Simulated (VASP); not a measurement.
# Sr4HfO (P4/mmm) in VASP: a series of runs

Sr4HfO is run at these levels: PBE; tasks: single point, relaxation of cell and atoms.

All numbers are computed with VASP 6.6.1; they aren't measurements. Logs are shortened: lines on timing, memory, paths and dates and some standing lists are left out, and cuts for length are marked.

**1. The cell of the first run**

It takes space group P4/mmm (No. 123, tetragonal). The conventional cell has a = 4.845 Å, b = 4.845 Å, c = 9.239 Å, α = 90.00°, β = 90.00°, γ = 90.00°. Within 3.9 Å of Sr (site symmetry 4mm) lie 1 O at 2.90 Å and 5 Sr at 3.45 to 3.78 Å and 4 Hf at 3.83 Å. Sr (site symmetry mmm) has 2 O at 2.42 Å within 3.2 Å. Hf (site symmetry 4/mmm) has 8 Sr at 3.83 Å and 4 Hf at 4.84 Å within 5.0 Å. Within 3.2 Å of O (site symmetry 4/mmm) lie 6 Sr at 2.42 to 2.90 Å.

The cell was generated, and may not be a known phase.

**2. Single point, PBE**

INCAR

```
ALGO     = Normal         # electronic algorithm
EDIFF    = 1E-6           # SCF threshold, eV
ENCUT    = 520            # plane-wave cutoff, eV
GGA      = PE             # functional
ISIF     = 2              # what is computed and relaxed
ISMEAR   = 0              # smearing method
LASPH    = T              # aspherical terms in the spheres
LCHARG   = F              # write CHGCAR
LREAL    = F              # projectors in reciprocal space
LWAVE    = F              # write WAVECAR
NBANDS   = 37             # bands
NELM     = 100            # most SCF steps
PREC     = Accurate       # precision mode
SIGMA    = 0.1            # smearing width, eV
```

KPOINTS

```
k-points
0
Gamma
  4 4 4
```

POSCAR

```
Sr4HfO
1.0
    4.8449970120      0.0000000000      0.0000000000
    0.0000000000      4.8449970120      0.0000000000
    0.0000000000      0.0000000000      9.2394539587
Sr Hf O
4 1 1
Direct
    0.5000000000      0.5000000000      0.8135028519
    0.5000000000      0.5000000000      0.1864971481
    0.5000000000      0.0000000000      0.5000000000
    0.0000000000      0.5000000000      0.5000000000
    0.0000000000      0.0000000000      0.0000000000
    0.5000000000      0.5000000000      0.5000000000
```

Potentials or basis: VASP PAW PBE potentials, release 64 (Sr_sv, Hf_pv, O).

Command:

```bash
$ cat potpaw_PBE.64/Sr_sv/POTCAR potpaw_PBE.64/Hf_pv/POTCAR potpaw_PBE.64/O/POTCAR > POTCAR
$ mpirun -np 1 vasp_std > vasp.out
```

OUTCAR:

```text
EDIFF = 1E-6
   ENCUT = 520
   GGA = PE
   ISIF = 2
   ISMEAR = 0
   LASPH = T
   LREAL = F
   NELM = 100
   PREC = Accurate

 ion  position               nearest neighbor table
   1  0.500  0.500  0.814-   6 2.90   2 3.45   4 3.78   3 3.78   3 3.78   4 3.78   5 3.83   5 3.83
                             5 3.83   5 3.83
   2  0.500  0.500  0.186-   6 2.90   1 3.45   4 3.78   3 3.78   3 3.78   4 3.78   5 3.83   5 3.83
                             5 3.83   5 3.83
   3  0.500  0.000  0.500-   6 2.42   6 2.42   4 3.43   4 3.43   4 3.43   4 3.43   1 3.78   2 3.78
                             1 3.78   2 3.78
   4  0.000  0.500  0.500-   6 2.42   6 2.42   3 3.43   3 3.43   3 3.43   3 3.43   2 3.78   2 3.78
                             1 3.78   1 3.78
   5  0.000  0.000  0.000-   1 3.83   2 3.83   1 3.83   2 3.83   1 3.83   2 3.83   1 3.83   2 3.83

   6  0.500  0.500  0.500-   3 2.42   4 2.42   3 2.42   4 2.42   1 2.90   2 2.90

  LATTYP: Found a simple tetragonal cell.
 ALAT       =     4.8449970120
 C/A-ratio  =     1.9070092171

  Lattice vectors:

 A1 = (   4.8449970120,   0.0000000000,   0.0000000000)
 A2 = (   0.0000000000,   4.8449970120,   0.0000000000)
 A3 = (   0.0000000000,   0.0000000000,   9.2394539587)

Analysis of symmetry for initial positions (statically):
=====================================================================
 Subroutine PRICEL returns:
 Original cell was already a primitive cell.

 Routine SETGRP: Setting up the symmetry group for a
 simple tetragonal supercell.

 Subroutine GETGRP returns: Found 16 space group operations
 (whereof 16 operations were pure point group operations)
 out of a pool of 16 trial point group operations.

The static configuration has the point symmetry D_4h.

Analysis of symmetry for dynamics (positions and initial velocities):
=====================================================================
 Subroutine PRICEL returns:
 Original cell was already a primitive cell.

 Routine SETGRP: Setting up the symmetry group for a
 simple tetragonal supercell.

 Subroutine GETGRP returns: Found 16 space group operations
 (whereof 16 operations were pure point group operations)
 out of a pool of 16 trial point group operations.

The dynamic configuration has the point symmetry D_4h.

 Subroutine INISYM returns: Found 16 space group operations
 (whereof 16 operations are pure point group operations),
 and found     1 'primitive' translations

----------------------------------------------------------------------------------------

                                     Primitive cell

  volume of cell :     216.8869

  direct lattice vectors                    reciprocal lattice vectors
     4.844997012  0.000000000  0.000000000     0.206398476  0.000000000  0.000000000
     0.000000000  4.844997012  0.000000000     0.000000000  0.206398476  0.000000000
     0.000000000  0.000000000  9.239453959     0.000000000  0.000000000  0.108231504

  length of vectors
     4.844997012  4.844997012  9.239453959     0.206398476  0.206398476  0.108231504

  position of ions in fractional coordinates (direct lattice)
     0.500000000  0.500000000  0.813502852
     0.500000000  0.500000000  0.186497148
     0.500000000  0.000000000  0.500000000
     0.000000000  0.500000000  0.500000000
     0.000000000  0.000000000  0.000000000
     0.500000000  0.500000000  0.500000000

  ion indices of the primitive-cell ions
   primitive index   ion index
                 1           1
                 2           2
                 3           3
                 4           4
                 5           5
                 6           6

----------------------------------------------------------------------------------------

 KPOINTS: k-points

Automatic generation of k-mesh.
 Grid dimensions read from file:
 generate k-points for:    4    4    4

 Generating k-lattice:

  Cartesian coordinates                     Fractional coordinates (reciprocal lattice)
     0.051599619  0.000000000  0.000000000     0.250000000  0.000000000  0.000000000
     0.000000000  0.051599619  0.000000000     0.000000000  0.250000000  0.000000000
     0.000000000  0.000000000  0.027057876     0.000000000  0.000000000  0.250000000

  Length of vectors
     0.051599619  0.051599619  0.027057876

  Shift w.r.t. Gamma in fractional coordinates (k-lattice)
     0.000000000  0.000000000  0.000000000

 Subroutine IBZKPT returns following result:
 ===========================================

 Found     18 irreducible k-points:

 Following reciprocal coordinates:
            Coordinates               Weight
  0.000000  0.000000  0.000000      1.000000
  0.250000  0.000000  0.000000      4.000000
  0.500000  0.000000  0.000000      2.000000
  0.250000  0.250000  0.000000      4.000000
  0.500000  0.250000  0.000000      4.000000
  0.500000  0.500000  0.000000      1.000000
[... 10 lines left out ...]
  0.500000  0.250000  0.500000      4.000000
  0.500000  0.500000  0.500000      1.000000
   k-points           NKPTS =     18   k-points in BZ     NKDIM =     18   number of bands    NBANDS=     37
   number of dos      NEDOS =    301   number of ions     NIONS =      6
   total plane-waves  NPLWV =  90720
   dimension x,y,z NGX =    36 NGY =   36 NGZ =   70
   dimension x,y,z NGXF=    72 NGYF=   72 NGZF=  140
   ions per type =               4   1   1
   NGX,Y,Z   is equivalent  to a cutoff of  12.35, 12.35, 12.60 a.u.
   NGXF,Y,Z  is equivalent  to a cutoff of  24.71, 24.71, 25.19 a.u.
 SYSTEM =  unknown system
   PREC   = accura    normal or accurate (medium, high low for compatibility)
   ISTART =      0    job   : 0-new  1-cont  2-samecut
   ICHARG =      2    charge: 1-file 2-atom 10-const
   ISPIN  =      1    spin polarized calculation?
   LNONCOLLINEAR =      F non collinear calculations
   LSORBIT =      F    spin-orbit coupling
   LASPH  =      T    aspherical Exc in radial PAW
   ENCUT  =  520.0 eV  38.22 Ry    6.18 a.u.   9.01  9.01 17.18*2*pi/ulx,y,z
   NELM   =    100;   NELMIN=  2; NELMDL= -5     # of ELM steps
   EDIFF  = 0.1E-05   stopping-criterion for ELM
   LREAL  =      F    real-space projection
   EDIFFG = 0.1E-04   stopping-criterion for IOM
   NSW    =      0    number of steps for IOM
   IBRION =     -1    ionic relax: 0-MD 1-quasi-New 2-CG
   NFREE  =      0    steps in history (QN), initial steepest desc. (CG)
   ISIF   =      2    stress and relaxation
   ISYM   =      2    0-nonsym 1-usesym 2-fastsym
   POTIM  = 0.5000    time-step for ionic-motion
   TEBEG  =    0.0;   TEEND  =   0.0 temperature during run
   PSTRESS=    0.0 pullay stress
   NELECT =      56.0000    total number of electrons
   NUPDOWN=      -1.0000    fix difference up-down
   EMIN   =  10.00;   EMAX   =-10.00  energy-range for DOS
   EFERMI =   0.00;   METHOD = LEGACY
   ISMEAR =     0;   SIGMA  =   0.10  broadening in eV -4-tet -1-fermi 0-gaus
   EFERMI_NEDOS =   21; number of points for ismear=-14 and -15
   IALGO  =     38    algorithm
   IMIX   =      4    mixing-type and parameters
     AMIX     =   0.40;   BMIX     =  1.00
     AMIX_MAG =   1.60;   BMIX_MAG =  1.00
  volume/ion in A,a.u.               =      36.15       243.94
  Fermi-wavevector in a.u.,A,eV,Ry     =   1.042461  1.969965 14.785784  1.086724
  Thomas-Fermi vector in A             =   2.177127
   LORBIT       =      0    0 simple, 1 ext, 2 COOP (PROOUT), +10 PAW based schemes
   GGA     = PE    functional components
   LHFCALC =     F    Hartree Fock is set to
   AEXX    =    0.0000 exact exchange contribution
   IVDW    =     0    specifies the selected vdW correction
   LEPSILON=     F    determine dielectric tensor
   LRPA    =     F    only Hartree local field effects (RPA)
 non-spin polarized calculation
 Gauss-broadening in eV      SIGMA  =   0.10
  energy-cutoff  :      520.00
  volume of cell :      216.89
 maximum number of plane-waves:      5896
   NGX = 19   NGY = 19   NGZ = 35

 number of electron      55.9999993 magnetization

 Free energy of the ion-electron system (eV)
  ---------------------------------------------------
  ext. energy  EPLUGINS =         0.00000000
  ---------------------------------------------------
  free energy    TOTEN  =       -22.74856198 eV

  energy without entropy =      -22.69900997  energy(sigma->0) =      -22.72378597

 E-fermi :   2.2668     XC(G=0):  -8.3287

 val. band max:        2.2664652932   @ k =   0.5000   0.5000   0.5000
 cond. band min:       2.2686510431   @ k =   0.2500   0.2500   0.5000
 fundamental gap:      0.0021857499
 Fermi energy:         2.2667829641

 k-point     1 :       0.0000    0.0000    0.0000
  band No.  band energies     occupation
      1     -33.8679      2.00000
      2     -33.7725      2.00000
      3     -33.7470      2.00000
      4     -33.7003      2.00000
      5     -30.0208      2.00000
      6     -29.8822      2.00000
[... 29 lines left out ...]
     36       4.1861      0.00000
     37       4.2654      0.00000

 k-point     2 :       0.2500    0.0000    0.0000
  band No.  band energies     occupation
      1     -33.8437      2.00000
      2     -33.7723      2.00000
      3     -33.7466      2.00000
      4     -33.7227      2.00000
      5     -30.0208      2.00000
      6     -29.8832      2.00000
[... 29 lines left out ...]
     36       3.8604      0.00000
     37       4.6268      0.00000

 k-point     3 :       0.5000    0.0000    0.0000
  band No.  band energies     occupation
      1     -33.7980      2.00000
      2     -33.7771      2.00000
      3     -33.7616      2.00000
      4     -33.7462      2.00000
      5     -30.0208      2.00000
      6     -29.8842      2.00000
[... 29 lines left out ...]
     36       4.1433      0.00000
     37       4.4532      0.00000
[... 521 lines left out ...]
 k-point    17 :       0.5000    0.2500    0.5000
  band No.  band energies     occupation
      1     -33.7827      2.00000
      2     -33.7787      2.00000
      3     -33.7766      2.00000
      4     -33.7414      2.00000
      5     -30.0207      2.00000
      6     -29.8843      2.00000
[... 29 lines left out ...]
     36       4.0730      0.00000
     37       4.1178      0.00000

 k-point    18 :       0.5000    0.5000    0.5000
  band No.  band energies     occupation
      1     -33.7782      2.00000
      2     -33.7760      2.00000
      3     -33.7760      2.00000
      4     -33.7456      2.00000
      5     -30.0206      2.00000
      6     -29.8843      2.00000
[... 29 lines left out ...]
     36       4.0151      0.00000
     37       4.0151      0.00000

------------------------ aborting loop because EDIFF is reached ----------------------------------------

  FORCE on cell =-STRESS in cart. coord.  units (eV):
  Direction    XX          YY          ZZ          XY          YZ          ZX
  --------------------------------------------------------------------------------------
  -------------------------------------------------------------------------------------
  Total        0.1797211      0.1797211      0.1731511      0.0000000     -0.0000000      0.0000000
  in kB        1.3276276      1.3276276      1.2790941      0.0000000     -0.0000000      0.0000000
  external PRESSURE =       1.3114498 kB  Pullay stress =       0.0000000 kB

 VOLUME and BASIS-vectors are now :
 -----------------------------------------------------------------------------
  energy-cutoff  :      520.00
  volume of cell :      216.89
      direct lattice vectors                 reciprocal lattice vectors
     4.844997012  0.000000000  0.000000000     0.206398476  0.000000000  0.000000000
     0.000000000  4.844997012  0.000000000     0.000000000  0.206398476  0.000000000
     0.000000000  0.000000000  9.239453959     0.000000000  0.000000000  0.108231504

 POSITION                                       TOTAL-FORCE (eV/Angst)
 -----------------------------------------------------------------------------------
      2.42250      2.42250      7.51632        -0.000000     -0.000000      0.034214
      2.42250      2.42250      1.72313         0.000000     -0.000000     -0.034214
      2.42250      0.00000      4.61973         0.000000      0.000000      0.000000
      0.00000      2.42250      4.61973         0.000000      0.000000      0.000000
      0.00000      0.00000      0.00000         0.000000      0.000000      0.000000
      2.42250      2.42250      4.61973         0.000000      0.000000      0.000000
 -----------------------------------------------------------------------------------
    total drift:                                0.000000      0.000000      0.000000

  FREE ENERGIE OF THE ION-ELECTRON SYSTEM (eV)
  ---------------------------------------------------
  free  energy   TOTEN  =       -22.7485619778 eV

  energy  without entropy=      -22.6990099695  energy(sigma->0) =      -22.72378597
```

It took 4.3 min on 1 thread of AMD EPYC 7R43 (Zen 3), shared host; peak memory 0.32 GiB.

Results:

| Quantity | Value |
| --- | --- |
| Free energy | -22.7486 eV |
| Pressure | 0.1 GPa |
| Largest force | 0.034 eV/Å |
| Band gap on the k mesh | zero (bands 28 and 29 overlap by 0.24 eV) |

Forces in eV/Å, atoms in the order of the input:
```
Sr   0.000  0.000  0.034
Sr   0.000  0.000 -0.034
Sr   0.000  0.000  0.000
Sr   0.000  0.000  0.000
Hf   0.000  0.000  0.000
O    0.000  0.000  0.000
```

Levels at points of the mesh, in eV from the Fermi level:
| k point | band 24 | band 25 | band 26 | band 27 | band 28 | band 29 | band 30 | band 31 | band 32 | band 33 |
| --- | --- | --- | --- | --- | --- | --- | --- | --- | --- | --- |
| (0.00, 0.00, 0.00) | -3.40 | -1.75 | -1.22 | -0.65 | 0.16 | 0.53 | 0.71 | 0.71 | 0.93 | 1.17 |
| (0.50, 0.00, 0.00) | -2.50 | -1.57 | -0.93 | -0.67 | -0.24 | 0.17 | 0.39 | 0.80 | 1.22 | 1.41 |
| (0.50, 0.50, 0.00) | -1.77 | -0.72 | -0.53 | -0.06 | -0.06 | 0.16 | 0.16 | 0.47 | 0.47 | 0.88 |
| (0.00, 0.00, 0.50) | -3.40 | -2.57 | -0.57 | -0.39 | -0.20 | 0.61 | 0.82 | 0.83 | 0.83 | 0.85 |
| (0.50, 0.00, 0.50) | -2.46 | -1.16 | -1.07 | -1.02 | -0.43 | 0.12 | 0.42 | 1.20 | 1.31 | 1.44 |
| (0.50, 0.50, 0.50) | -1.90 | -0.59 | -0.14 | -0.14 | 0.00 | 0.00 | 0.07 | 0.55 | 1.06 | 1.06 |

Caveat: spin-orbit coupling is left out, which moves the levels of the heavy elements.

**3. Single point, PBE**

This run uses another cell than the first one, of 24.11 Å³/atom.

INCAR

```
SYSTEM = Sr4HfO
PREC = Accurate
ENCUT = 520
EDIFF = 1E-6
ISMEAR = 0
SIGMA = 0.1
LREAL = .False.
LASPH = .True.
NELM = 60
ALGO = Normal
ISIF = 2
LWAVE = .False.
LCHARG = .False.
GGA = PE
NBANDS = 37
```

KPOINTS

```
regular mesh
0
Gamma
  4 4 4
  0 0 0
```

POSCAR

```
Sr4HfO
1.0
    4.4531106900      0.0000000000      0.0000000000
    0.0000000000      4.4531106900      0.0000000000
    0.0000000000      0.0000000000      7.2937446000
Sr Hf O
4 1 1
Direct
    0.5000000000      0.5000000000      0.7959481500
    0.5000000000      0.5000000000      0.2040518500
    0.5000000000      0.0000000000      0.5000000000
    0.0000000000      0.5000000000      0.5000000000
    0.0000000000      0.0000000000      0.0000000000
    0.5000000000      0.5000000000      0.5000000000
```

Potentials or basis: VASP PAW PBE potentials, release 64 (Sr_sv, Hf_pv, O).

Command:

```bash
$ cat potpaw_PBE.64/Sr_sv/POTCAR potpaw_PBE.64/Hf_pv/POTCAR potpaw_PBE.64/O/POTCAR > POTCAR
$ mpirun -np 1 vasp_std > vasp.out
```

OUTCAR:

```text
SYSTEM = Sr4HfO
   PREC = Accurate
   ENCUT = 520
   EDIFF = 1E-6
   ISMEAR = 0
   LREAL = .False.
   LASPH = .True.
   NELM = 60
   ISIF = 2
   GGA = PE

 ion  position               nearest neighbor table
   1  0.500  0.500  0.796-   6 2.16   2 2.98   4 3.10   3 3.10   3 3.10   4 3.10   5 3.48   5 3.48
                             5 3.48   5 3.48   2 4.32
   2  0.500  0.500  0.204-   6 2.16   1 2.98   4 3.10   3 3.10   3 3.10   4 3.10   5 3.48   5 3.48
                             5 3.48   5 3.48   1 4.32
   3  0.500  0.000  0.500-   6 2.23   6 2.23   1 3.10   1 3.10   2 3.10   2 3.10   4 3.15   4 3.15
[... 925 lines left out ...]
  -------------------------------------------------------------------------------------
  Total       20.0388476     20.0388476     23.5688573      0.0000000      0.0000000      0.0000000
  in kB      221.9758834    221.9758834    261.0787807      0.0000000      0.0000000      0.0000000
  external PRESSURE =     235.0101825 kB  Pullay stress =       0.0000000 kB

 VOLUME and BASIS-vectors are now :
 -----------------------------------------------------------------------------
  energy-cutoff  :      520.00
  volume of cell :      144.64
      direct lattice vectors                 reciprocal lattice vectors
     4.453110690  0.000000000  0.000000000     0.224562125  0.000000000  0.000000000
     0.000000000  4.453110690  0.000000000     0.000000000  0.224562125  0.000000000
     0.000000000  0.000000000  7.293744600     0.000000000  0.000000000  0.137103786

 POSITION                                       TOTAL-FORCE (eV/Angst)
 -----------------------------------------------------------------------------------
      2.22656      2.22656      5.80544         0.000000      0.000000      4.039191
      2.22656      2.22656      1.48830        -0.000000      0.000000     -4.039191
      2.22656      0.00000      3.64687         0.000000     -0.000000     -0.000000
      0.00000      2.22656      3.64687         0.000000     -0.000000     -0.000000
      0.00000      0.00000      0.00000         0.000000     -0.000000     -0.000000
      2.22656      2.22656      3.64687         0.000000     -0.000000     -0.000000
 -----------------------------------------------------------------------------------
    total drift:                                0.000000      0.000000      0.000000

  FREE ENERGIE OF THE ION-ELECTRON SYSTEM (eV)
  ---------------------------------------------------
  free  energy   TOTEN  =       -18.7344280367 eV

  energy  without entropy=      -18.6918371876  energy(sigma->0) =      -18.71313261
```

Wall time 2.9 min (1 thread of AMD EPYC 7R43 (Zen 3), shared host); peak memory 0.25 GiB.

Results:

| Quantity | Value |
| --- | --- |
| Free energy | -18.7344 eV |
| Pressure | 23.5 GPa |
| Largest force | 4.039 eV/Å |
| Band gap on the k mesh | zero (bands 28 and 29 overlap by 0.38 eV) |

Forces on the atoms (eV/Å):
```
Sr   0.000  0.000  4.039
Sr   0.000  0.000 -4.039
Sr   0.000  0.000  0.000
Sr   0.000  0.000  0.000
Hf   0.000  0.000  0.000
O    0.000  0.000  0.000
```

Stress tensor (GPa, compression positive):
```
22.20  0.00  0.00
 0.00 22.20  0.00
 0.00  0.00 26.11
```

Levels at points of the mesh, in eV from the Fermi level:
| k point | band 25 | band 26 | band 27 | band 28 | band 29 | band 30 | band 31 | band 32 |
| --- | --- | --- | --- | --- | --- | --- | --- | --- |
| (0.00, 0.00, 0.00) | -1.54 | -1.44 | -0.82 | -0.29 | 0.42 | 0.42 | 0.74 | 0.94 |
| (0.50, 0.00, 0.00) | -1.63 | -0.88 | -0.72 | 0.02 | 0.06 | 0.24 | 1.33 | 1.46 |
| (0.50, 0.50, 0.00) | -1.45 | -0.26 | 0.09 | 0.09 | 0.47 | 0.47 | 1.13 | 1.13 |
| (0.00, 0.00, 0.50) | -2.75 | -1.11 | -0.14 | -0.09 | 0.17 | 0.17 | 0.26 | 0.55 |
| (0.50, 0.00, 0.50) | -1.38 | -0.93 | -0.71 | -0.66 | -0.21 | 0.26 | 1.04 | 1.78 |
| (0.50, 0.50, 0.50) | -0.18 | -0.08 | -0.08 | 0.03 | 0.03 | 0.10 | 1.07 | 2.14 |

Caveat: the cell stands under pressure; spin-orbit coupling is left out, which moves the levels of the heavy elements; forces of over 1 eV/Å act on the atoms, so gaps and moduli don't describe the material at rest.

(Continued in part 2 of 2.)
